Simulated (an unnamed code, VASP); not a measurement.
# Two plane-wave programs on TiAl2N3

The input INCAR:

```
PREC = Accurate
ENCUT = 600
EDIFF = 1E-6
ISMEAR = 0
SIGMA = 0.1
LREAL = F
LASPH = T
NELM = 200
ALGO = Normal
ISIF = 2
LWAVE = F
LCHARG = F
ISPIN = 2
MAGMOM = 1 1 0 0 0 0 0 0 0 0 0 0
LORBIT = 11
LMAXMIX = 4
GGA = PE
NBANDS = 49
GGA_COMPAT = F
```

KPOINTS

```
regular mesh
0
Gamma
  6 6 1
```

The input POSCAR:

```
TiAl2N3
1.0
    3.3218639200      0.0000000000      0.0000000000
   -1.6609319600      2.8768185400      0.0000000000
    0.0000000000      0.0000000000     15.9806663500
Ti Al N
2 4 6
Direct
    0.6666666700      0.3333333300      0.8330956700
    0.3333333300      0.6666666700      0.3330956700
    0.6666666700      0.3333333300      0.1664290000
    0.6666666700      0.3333333300      0.4997623400
    0.3333333300      0.6666666700      0.6664290000
    0.3333333300      0.6666666700      0.9997623400
    0.6666666700      0.3333333300      0.2935710000
    0.6666666700      0.3333333300      0.6269043300
    0.6666666700      0.3333333300      0.9602376600
    0.3333333300      0.6666666700      0.1269043300
    0.3333333300      0.6666666700      0.4602376600
    0.3333333300      0.6666666700      0.7935710000
```

Input for the unnamed code:

```yaml
crystal:
  lattice:
    - [3.32186392, 0.0, 0.0]
    - [-1.66093196, 2.87681854, 0.0]
    - [0.0, 0.0, 15.98066635]
  atoms:
    - { symbol: Ti, position: [0.66666667, 0.33333333, 0.83309567], spin: 1.0 }
    - { symbol: Ti, position: [0.33333333, 0.66666667, 0.33309567], spin: 1.0 }
    - { symbol: Al, position: [0.66666667, 0.33333333, 0.166429] }
    - { symbol: Al, position: [0.66666667, 0.33333333, 0.49976234] }
    - { symbol: Al, position: [0.33333333, 0.66666667, 0.666429] }
    - { symbol: Al, position: [0.33333333, 0.66666667, 0.99976234] }
    - { symbol: "N", position: [0.66666667, 0.33333333, 0.293571] }
    - { symbol: "N", position: [0.66666667, 0.33333333, 0.62690433] }
    - { symbol: "N", position: [0.66666667, 0.33333333, 0.96023766] }
    - { symbol: "N", position: [0.33333333, 0.66666667, 0.12690433] }
    - { symbol: "N", position: [0.33333333, 0.66666667, 0.46023766] }
    - { symbol: "N", position: [0.33333333, 0.66666667, 0.793571] }
basis:
  ecutwfc: 420
kpoints:
  mp_grid: { grid: [6, 6, 1] }
hamiltonian:
  xc: pbe
scf:
  occupations: { method: gaussian, width: 0.1 }
  lower_state_search: "off"
output:
  forces: true
  stress: true
  eigenvalues: true
  populations: true
magnetization:
  spin_polarized: true
```

Alike in both runs: task single point; functional PBE; k mesh 6 × 6 × 1; occupations gaussian, width 0.1 eV; collinear spin.

```csv
,VASP,unnamed code
version,VASP 6.6.1,unnamed code
potentials or method,"VASP PAW PBE potentials, release 64 (Ti_sv, Al, N)","scalar-relativistic, plane waves, PAW"
plane-wave cutoff (eV),600,420
valence electrons in the cell,66,66
```

```csv
,VASP,unnamed code,unnamed code less VASP
gap on the k mesh at the Fermi level (eV),none,none,-
pressure (GPa),-17.3,-17.2,+0.16
"traceless stress, the component that is largest in VASP (GPa)",2.78,2.78,+0.007
rms of the force components (eV/Å),0.382,0.373,-0.0089
net moment per atom (μB),0.05,0.05,0.000
size of the moment on the site where the two differ most (μB),0.19,0.14,-0.049
```

Site moments also hang on the region over which each program counts them. Atom by atom the forces differ by 0.009 eV/Å (rms over components). A gap of «none» marks a metal or a gap that the smearing closes.

The k mesh is coarse, so the values compare programs but aren't converged.

Time and hardware:

- unnamed code: 30 s of wall time on 1 thread of an Intel Xeon Platinum 8259CL (Skylake/Cascade Lake), started by `dft run input.yaml --threads 1 --pin off --max-ram 2560MiB --backend cpu --events-out ev --progress --plain --runs-dir out`.

Each run was timed once on a shared host, so it is rough. A time includes anything else that the run computed. The unnamed code was a development build.
